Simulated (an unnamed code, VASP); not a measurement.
**Two plane-wave programs on Mo**

```
Mo
1.0
     2.81701    0.00000    0.00000
    -1.40851    2.43961    0.00000
     0.00000    0.00000    4.59873
Mo
2
Direct
  0.33333 0.66667 0.25000
  0.66667 0.33333 0.75000
```

Alike in both runs: task relaxation of cell and atoms; functional r2SCAN; k mesh 9 × 9 × 4; occupations gaussian, width 0.1 eV; no spin polarisation.

```csv
,VASP,unnamed code
version,VASP 6.6.1,unnamed code
potentials or method,"VASP PAW PBE potentials, release 64 (Mo_sv)","scalar-relativistic, plane waves, PAW"
plane-wave cutoff (eV),550,500
valence electrons in the cell,28,28
```

|  | VASP | unnamed code | unnamed code less VASP |
| --- | --- | --- | --- |
| gap on the k mesh at the Fermi level, each at its own relaxed structure (eV) | none | none | - |
| relaxed volume (Å³/atom) | 15.98 | 15.92 | -0.065 |
| relaxed length of the cell vector where the two differ most in proportion (Å) | 2.740 | 2.736 | -0.0038 |

VASP's potentials were made for PBE, not for r2SCAN. A gap of «none» marks a metal or a gap that the smearing closes.
